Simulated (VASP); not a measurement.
Write the native input for VASP 6.6.1 that does the following.

* Task: single point
* Functional: LDA
* Potentials or basis: VASP PAW LDA potentials, release 64 (In_d, As)
* Cutoff: 400 eV
* k mesh: 13 × 13 × 13
* Occupations: fermi-dirac, width 0.1 eV
* Spin: no spin polarisation
* Dipole correction: no
* k mesh for the DOS: 20 × 20 × 20
* Occupations for the DOS: tetrahedron
* Further INCAR settings: ALGO = Normal; EDIFF = 1e-06

InAs (rocksalt type):

```
CELL_PARAMETERS angstrom
0.00000 2.29509 2.29509
2.29509 0.00000 2.29509
2.29509 2.29509 0.00000
ATOMIC_POSITIONS crystal
In 0.00000 0.00000 0.00000
As 0.50000 0.50000 0.50000
```

One way to write it, as run:

POSCAR

```
InAs
1.0
    0.0000000000      2.2950912094      2.2950912094
    2.2950912094      0.0000000000      2.2950912094
    2.2950912094      2.2950912094      0.0000000000
In As
1 1
Direct
    0.0000000000      0.0000000000      0.0000000000
    0.5000000000      0.5000000000      0.5000000000
```

INCAR.step1

```
ALGO = Normal ; EDIFF = 1E-6
ENCUT = 400 ; GGA = CA
GGA_COMPAT = False ; ISIF = 2
ISMEAR = -1 ; LASPH = True
LCHARG = True ; LORBIT = 11
LREAL = False ; LWAVE = False
NBANDS = 16 ; NEDOS = 2001
NELM = 120 ; PREC = Accurate
SIGMA = 0.1
```

KPOINTS.step1

```
k-points
0
Gamma
  13 13 13
```

INCAR.step2

```
ALGO = Normal ; EDIFF = 1E-6
ENCUT = 400 ; GGA = CA
GGA_COMPAT = False ; ICHARG = 11
ISIF = 2 ; ISMEAR = -5
LASPH = True ; LCHARG = False
LORBIT = 11 ; LREAL = False
LWAVE = False ; NEDOS = 1001
NELM = 120 ; PREC = Accurate
SIGMA = 0.1
```

KPOINTS.step2

```
k-points
0
Gamma
  20 20 20
```

Potentials or basis: VASP PAW LDA potentials, release 64 (In_d, As).

Command:

```console
$ cat potpaw_LDA.64/In_d/POTCAR potpaw_LDA.64/As/POTCAR > POTCAR
$ cp INCAR.step1 INCAR
$ cp KPOINTS.step1 KPOINTS
$ mpirun -np 1 vasp_std > vasp.out
$ cp INCAR.step2 INCAR
$ cp KPOINTS.step2 KPOINTS
$ mpirun -np 1 vasp_std > vasp.out
```

Results of the run:

```json
{
  "Valence electrons inside the program's atomic spheres": "In 12.62; As 3.50"
}
```

Run time: 88 s on 1 thread of Intel Xeon 8259CL (shared host), peak memory 0.18 GiB.
